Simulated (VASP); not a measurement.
Set up this calculation in VASP 6.6.1, as the native input.

* Task: relaxation of cell and atoms
* Functional: LDA
* Potentials or basis: VASP PAW LDA potentials, release 64 (P)
* Cutoff: 500 eV
* k mesh: 18 × 18 × 18
* Occupations: gaussian, width 0.1 eV
* Spin: no spin polarisation
* Target pressure: 12.5 GPa
* Dipole correction: no
* Further INCAR settings: ALGO = Normal; EDIFF = 1e-07; IBRION = 2; EDIFFG = -0.002; NSW = 100; ISIF = 3

The structure of P lies in POSCAR:

```
P
1.0
    2.3494990955      0.0000000000      0.0000000000
    0.0000000000      2.3494990955      0.0000000000
    0.0000000000      0.0000000000      2.3494990955
P
1
Direct
    0.0000000000      0.0000000000      0.0000000000
```

This isn't the form of P at room conditions, which is orthorhombic.

One way to write it, as run:

INCAR

```
PREC     = Accurate       # precision mode
ENCUT    = 500            # plane-wave cutoff, eV
EDIFF    = 1E-7           # SCF threshold, eV
ISMEAR   = 0              # smearing method
SIGMA    = 0.1            # smearing width, eV
LREAL    = False          # projectors in reciprocal space
LASPH    = True           # aspherical terms in the spheres
NELM     = 120            # most SCF steps
ALGO     = Normal         # electronic algorithm
ISIF     = 3              # what is computed and relaxed
LWAVE    = False          # write WAVECAR
LCHARG   = False          # write CHGCAR
GGA      = CA             # functional
IBRION   = 2              # ionic algorithm
NSW      = 100            # ionic steps
EDIFFG   = -0.002         # ionic threshold
PSTRESS  = 125.0        
GGA_COMPAT= False        
NELMIN   = 4
```

KPOINTS

```
regular mesh
0
Gamma
  18 18 18
```

Potentials or basis: VASP PAW LDA potentials, release 64 (P).

The run is started by

```sh
$ cat potpaw_LDA.64/P/POTCAR > POTCAR
$ mpirun -np 1 vasp_std > vasp.out
```

Results of the run:

| Quantity | Value |
| --- | --- |
| Relaxed volume | 12.91 Å³/atom |
| Relaxed cell | a = 2.346 Å, b = 2.346 Å, c = 2.346 Å, α = 90.00°, β = 90.00°, γ = 90.00° |
| Space group after relaxing (to 0.1 Å) | Pm-3m (No. 221) |
| Energy change on relaxing (the run minimises the enthalpy) | +4.7 meV/atom |
| Ionic steps | 3 |
| Pressure after relaxing | 12.5 GPa |
| Band gap on the k mesh | zero (an odd number of electrons rules out a gap without spin polarisation) |

Caveat: the cell is relaxed towards a set pressure, so the run minimises the enthalpy, not the energy; an odd number of electrons without spin polarisation forces a metal; a magnetic or distorted state may lie lower.

It took 23 s on 1 thread of Intel Xeon 8481C, on a shared host, peak memory 0.12 GiB.
